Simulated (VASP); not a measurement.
# ScAl (Pm-3m) in VASP: a series of runs, part 2 of 2

VASP 6.6.1. The steps go on from the part before.

## Step 3: Single point, LDA

This run uses another cell than the first one, of 17.21 Å³/atom.

INCAR reads:

```
  PREC = Accurate
  ENCUT = 500
  EDIFF = 1E-6
  ISMEAR = -1
  SIGMA = 0.15
  LREAL = False
  LASPH = True
  NELM = 120
  ALGO = Normal
  ISIF = 2
  LWAVE = False
  LCHARG = False
  NBANDS = 14
  GGA_COMPAT = False
```

KPOINTS reads:

```
regular mesh
0
Gamma
  14 14 14
```

POSCAR reads:

```
ScAl
1.0
    3.2526656606      0.0000000000      0.0000000000
    0.0000000000      3.2526656606      0.0000000000
    0.0000000000      0.0000000000      3.2526656606
Sc Al
1 1
Direct
    0.5000000000      0.5000000000      0.5000000000
    0.0000000000      0.0000000000      0.0000000000
```

Potentials or basis: VASP PAW LDA potentials, release 64 (Sc_sv, Al).

On the command line:

```console
$ cat potpaw_LDA.64/Sc_sv/POTCAR potpaw_LDA.64/Al/POTCAR > POTCAR
$ mpirun -np 1 vasp_std > vasp.out
```

OUTCAR:

```text
PREC = Accurate
   ENCUT = 500
   EDIFF = 1E-6
   ISMEAR = -1
   LREAL = False
   LASPH = True
   NELM = 120
   ISIF = 2

 ion  position               nearest neighbor table
   1  0.500  0.500  0.500-   2 2.82   2 2.82   2 2.82   2 2.82   2 2.82   2 2.82   2 2.82   2 2.82

   2  0.000  0.000  0.000-   1 2.82   1 2.82   1 2.82   1 2.82   1 2.82   1 2.82   1 2.82   1 2.82

  LATTYP: Found a simple cubic cell.
 ALAT       =     3.2526656606

  Lattice vectors:

 A1 = (   3.2526656606,   0.0000000000,   0.0000000000)
 A2 = (   0.0000000000,   3.2526656606,   0.0000000000)
 A3 = (   0.0000000000,   0.0000000000,   3.2526656606)

Analysis of symmetry for initial positions (statically):
=====================================================================
 Subroutine PRICEL returns:
 Original cell was already a primitive cell.

 Routine SETGRP: Setting up the symmetry group for a
 simple cubic supercell.

 Subroutine GETGRP returns: Found 48 space group operations
 (whereof 48 operations were pure point group operations)
 out of a pool of 48 trial point group operations.

The static configuration has the point symmetry O_h .

Analysis of symmetry for dynamics (positions and initial velocities):
=====================================================================
 Subroutine PRICEL returns:
 Original cell was already a primitive cell.

 Routine SETGRP: Setting up the symmetry group for a
 simple cubic supercell.

 Subroutine GETGRP returns: Found 48 space group operations
 (whereof 48 operations were pure point group operations)
 out of a pool of 48 trial point group operations.

The dynamic configuration has the point symmetry O_h .

 Subroutine INISYM returns: Found 48 space group operations
 (whereof 48 operations are pure point group operations),
 and found     1 'primitive' translations

----------------------------------------------------------------------------------------

                                     Primitive cell

  volume of cell :      34.4127

[... 117 lines left out ...]
   LEPSILON=     F    determine dielectric tensor
   LRPA    =     F    only Hartree local field effects (RPA)
 non-spin polarized calculation
  energy-cutoff  :      500.00
  volume of cell :       34.41
 maximum number of plane-waves:       912
 NGX is ok and might be reduce to    24

 number of electron      13.9999998 magnetization

 Free energy of the ion-electron system (eV)
  ---------------------------------------------------
  ext. energy  EPLUGINS =         0.00000000
  ---------------------------------------------------
  free energy    TOTEN  =       -11.89069306 eV

  energy without entropy =      -11.82458442  energy(sigma->0) =      -11.85763874

 E-fermi :   6.6594     XC(G=0): -10.9754

 val. band max:        6.6566885605   @ k =   0.4286   0.4286   0.1429
 cond. band min:       6.6820990940   @ k =   0.5000   0.5000   0.5000
 fundamental gap:      0.0254105335
 Fermi energy:         6.6593920403

 k-point     1 :       0.0000    0.0000    0.0000
  band No.  band energies     occupation
      1     -41.8450      2.00000
      2     -20.7667      2.00000
      3     -20.7667      2.00000
      4     -20.7667      2.00000
      5      -2.1212      2.00000
      6       5.8294      1.99213
      7       5.8294      1.99213
      8       9.6721      0.00000
      9       9.6721      0.00000
     10       9.6721      0.00000
     11      10.9129      0.00000
     12      10.9129      0.00000
     13      10.9129      0.00000
     14      15.9742      0.00000
[... 377 lines left out ...]
      1     -41.8149      2.00000
      2     -20.9750      2.00000
      3     -20.8483      2.00000
      4     -20.7368      2.00000
      5       0.2822      2.00000
      6       3.8672      2.00000
      7       5.9724      1.97970
      8       7.3645      0.01802
      9       7.9937      0.00027
     10       9.0953      0.00000
     11      10.6867      0.00000
     12      12.3475      0.00000
     13      14.2965      0.00000
     14      14.8922      0.00000

 [... further k-points ...]

------------------------ aborting loop because EDIFF is reached ----------------------------------------

  FORCE on cell =-STRESS in cart. coord.  units (eV):
  Direction    XX          YY          ZZ          XY          YZ          ZX
  --------------------------------------------------------------------------------------
  -------------------------------------------------------------------------------------
  Total        1.1294940      1.1294940      1.1294940     -0.0000000     -0.0000000     -0.0000000
  in kB       52.5867382     52.5867382     52.5867382     -0.0000000     -0.0000000     -0.0000000
  external PRESSURE =      52.5867382 kB  Pullay stress =       0.0000000 kB

 VOLUME and BASIS-vectors are now :
 -----------------------------------------------------------------------------
  energy-cutoff  :      500.00
  volume of cell :       34.41
      direct lattice vectors                 reciprocal lattice vectors
     3.252665661  0.000000000  0.000000000     0.307440144  0.000000000  0.000000000
     0.000000000  3.252665661  0.000000000     0.000000000  0.307440144  0.000000000
     0.000000000  0.000000000  3.252665661     0.000000000  0.000000000  0.307440144

 POSITION                                       TOTAL-FORCE (eV/Angst)
 -----------------------------------------------------------------------------------
      1.62633      1.62633      1.62633         0.000000      0.000000      0.000000
      0.00000      0.00000      0.00000         0.000000      0.000000      0.000000
 -----------------------------------------------------------------------------------
    total drift:                                0.000000     -0.000000     -0.000000

  FREE ENERGIE OF THE ION-ELECTRON SYSTEM (eV)
  ---------------------------------------------------
  free  energy   TOTEN  =       -11.8906930586 eV

  energy  without entropy=      -11.8245844248  energy(sigma->0) =      -11.85763874
```

OSZICAR:

```text
N       E                     dE             d eps       ncg     rms          rms(c)
DAV:   1     0.121954348221E+03    0.12195E+03   -0.65743E+03  3480   0.952E+02
DAV:   2    -0.940200593670E+01   -0.13136E+03   -0.12712E+03  3450   0.324E+02
DAV:   3    -0.128612113224E+02   -0.34592E+01   -0.33613E+01  5124   0.652E+01
DAV:   4    -0.129239995326E+02   -0.62788E-01   -0.62750E-01  4170   0.685E+00
DAV:   5    -0.129259634990E+02   -0.19640E-02   -0.19639E-02  4892   0.109E+00    0.855E+00
DAV:   6    -0.119521380464E+02    0.97383E+00   -0.16552E+00  5158   0.204E+01    0.258E+00
DAV:   7    -0.119052696333E+02    0.46868E-01   -0.77882E-02  5610   0.289E+00    0.112E+00
DAV:   8    -0.118910581596E+02    0.14211E-01   -0.14194E-02  4568   0.136E+00    0.244E-01
DAV:   9    -0.118907256790E+02    0.33248E-03   -0.10533E-03  5300   0.580E-01    0.933E-02
DAV:  10    -0.118906964285E+02    0.29251E-04   -0.14075E-04  5298   0.166E-01    0.269E-02
DAV:  11    -0.118906951981E+02    0.12303E-05   -0.21819E-05  5120   0.819E-02    0.135E-02
DAV:  12    -0.118906930525E+02    0.21456E-05   -0.55777E-06  5022   0.429E-02    0.177E-03
DAV:  13    -0.118906930586E+02   -0.61027E-08   -0.80103E-08  1842   0.244E-03
   1 F= -.11890693E+02 E0= -.11857639E+02  d E =-.661086E-01
```

It took 29 s on 1 thread of Intel Xeon 8481C, shared host; peak memory 0.17 GiB.

What came out:

```yaml
Free_energy: -11.8907 eV
Pressure: 5.3 GPa
Band_gap_on_the_k_mesh: zero (bands 7 and 8 overlap by 1.14 eV)
```

Caveat: the cell stands under pressure.

## Step 4: Single point, LDA

INCAR reads:

```
SYSTEM = ScAl
PREC = Accurate
ENCUT = 500
EDIFF = 1E-6
ISMEAR = -1
SIGMA = 0.15
LREAL = .FALSE.
LASPH = .TRUE.
NELM = 120
ALGO = Normal
ISIF = 2
LWAVE = .FALSE.
LCHARG = .FALSE.
NBANDS = 14
GGA_COMPAT = .FALSE.
```

KPOINTS reads:

```
regular mesh
0
G
  12 12 12
  0 0 0
```

POSCAR reads:

```
ScAl
1.0
    3.3103886310      0.0000000000      0.0000000000
    0.0000000000      3.3103886310      0.0000000000
    0.0000000000      0.0000000000      3.3103886310
Sc Al
1 1
Direct
    0.5000000000      0.5000000000      0.5000000000
    0.0000000000      0.0000000000      0.0000000000
```

On the command line:

```console
$ cat potpaw_LDA.64/Sc_sv/POTCAR potpaw_LDA.64/Al/POTCAR > POTCAR
$ mpirun -np 1 vasp_std > vasp.out
```

Run time: 15 s. Hardware: 1 thread of Oxide Virtual Turin-like, shared host; peak memory 0.12 GiB.

The run converged. Its results:

```yaml
Free_energy: -11.9216 eV
Pressure: 0.2 GPa
Band_gap_on_the_k_mesh: zero (bands 7 and 8 overlap by 1.16 eV)
```

Levels at points of the mesh, in eV from the Fermi level:
```tsv
k point	band 5	band 6	band 7	band 8	band 9	band 10
(0.00, 0.00, 0.00)	-8.59	-0.73	-0.73	2.85	2.85	2.85
(0.50, 0.00, 0.00)	-5.65	-4.60	0.25	0.81	0.81	3.10
(0.50, 0.50, 0.00)	-4.80	-1.75	-1.75	-0.82	1.58	1.58
(0.50, 0.50, 0.50)	-2.64	-2.64	-2.64	-0.25	3.18	3.18
```

## Step 5: Relaxation of cell and atoms, LDA

This run uses another cell than the first one, of 19.35 Å³/atom.

INCAR reads:

```
SYSTEM = ScAl
PREC     = Accurate       ! precision mode
ENCUT    = 500            ! plane-wave cutoff, eV
EDIFF    = 1E-7           ! SCF threshold, eV
ISMEAR   = -1             ! smearing method
SIGMA    = 0.15           ! smearing width, eV
LREAL    = .False.        ! projectors in reciprocal space
LASPH    = .True.         ! aspherical terms in the spheres
NELM     = 120            ! most SCF steps
ALGO     = Normal         ! electronic algorithm
ISIF     = 3              ! what is computed and relaxed
LWAVE    = .False.        ! write WAVECAR
LCHARG   = .False.        ! write CHGCAR
IBRION   = 2              ! ionic algorithm
NSW      = 80             ! ionic steps
EDIFFG   = -0.001         ! ionic threshold
GGA_COMPAT= .False.      
NELMIN   = 4
```

KPOINTS reads:

```
regular mesh
0
Gamma
  12 12 12
  0 0 0
```

POSCAR reads:

```
ScAl
1.0
    3.3827227812      0.0000000000      0.0000000000
    0.0000000000      3.3827227812      0.0000000000
    0.0000000000      0.0000000000      3.3827227812
Sc Al
1 1
Direct
    0.5000000000      0.5000000000      0.5000000000
    0.0000000000      0.0000000000      0.0000000000
```

On the command line:

```console
$ cat potpaw_LDA.64/Sc_sv/POTCAR potpaw_LDA.64/Al/POTCAR > POTCAR
$ mpirun -np 1 vasp_std > vasp.out
```

Wall time 3.2 min (1 thread of Oxide Virtual Turin-like, shared host); peak memory 0.14 GiB.

Results (log left out):

- Free energy: -11.9223 eV
- Relaxed volume: 18.18 Å³/atom
- Relaxed cell: a = 3.313 Å, b = 3.313 Å, c = 3.313 Å, α = 90.00°, β = 90.00°, γ = 90.00°
- Space group after relaxing (to 0.1 Å): Pm-3m (No. 221)
- Energy gained by relaxing: 18.2 meV/atom
- Ionic steps: 15
- Pressure after relaxing: 0.0 GPa
- Band gap on the k mesh: zero (bands 7 and 8 overlap by 1.15 eV)

Step by step:
```
step  energy change (eV)  largest force (eV/Å)  pressure (GPa)  volume (Å³)
   1              0.0000                0.0000           -4.72        38.71
   2             -0.0321                0.0000            1.89        35.60
   3             -0.0365                0.0000            0.01        36.36
   4             -0.0365                0.0000           -0.10        36.40
   5             -0.0365                0.0000           -0.10        36.40
   6             -0.0365                0.0000           -0.09        36.40
   7             -0.0365                0.0000           -0.09        36.40
   8             -0.0365                0.0000           -0.09        36.40
   9             -0.0365                0.0000           -0.09        36.40
  10             -0.0365                0.0000           -0.09        36.40
  11             -0.0365                0.0000           -0.08        36.40
  12             -0.0365                0.0000           -0.08        36.39
  13             -0.0365                0.0000           -0.07        36.39
  14             -0.0365                0.0000           -0.05        36.38
  15             -0.0365                0.0000            0.00        36.36
```

Final structure:
```
Sc Al
1.0
     3.31293    0.00000    0.00000
     0.00000    3.31293    0.00000
     0.00000    0.00000    3.31293
Sc Al
1 1
Direct
  0.50000 0.50000 0.50000
  0.00000 0.00000 0.00000
```

Levels at points of the mesh, in eV from the Fermi level:
```
           k point  band 4  band 5  band 6  band 7  band 8  band 9  band 10  band 11
(0.00, 0.00, 0.00)  -27.59   -8.58   -0.73   -0.73    2.84    2.84     2.84     3.99
(0.50, 0.00, 0.00)  -27.57   -5.65   -4.59    0.25    0.81    0.81     3.09     4.04
(0.50, 0.50, 0.00)  -27.55   -4.79   -1.76   -1.76   -0.82    1.58     1.58     3.91
(0.50, 0.50, 0.50)  -27.75   -2.64   -2.64   -2.64   -0.26    3.17     3.17     3.17
```

## Step 6: Overview

| task | cell | k mesh | gap on the mesh (eV) | pressure (GPa) |
| --- | --- | --- | --- | --- |
| relaxation of cell and atoms | relaxed to 5 GPa from a = 3.310 Å, 2 atoms | 12 × 12 × 12 | none | 5.0 |
| single point | a = 3.253 Å, 2 atoms | 14 × 14 × 14 | none | 5.3 |
| single point | a = 3.310 Å, 2 atoms | 12 × 12 × 12 | none | 0.2 |
| relaxation of cell and atoms | relaxed from a = 3.383 Å, 2 atoms | 12 × 12 × 12 | none | 0.0 |

Alike in all rows: level LDA; potentials or basis VASP PAW LDA potentials, release 64 (Sc_sv, Al); no spin polarisation; cutoff (eV) 500; smearing fermi-dirac 0.15 eV.

Caveats: the cell is relaxed towards a set pressure, so the run minimises the enthalpy, not the energy (at least some runs); the cell stands under pressure (at least some runs).

Absolute energies hang on the potentials; compare differences alone.

The gap in the log of VASP goes by the Fermi energy; the results here count the filled bands.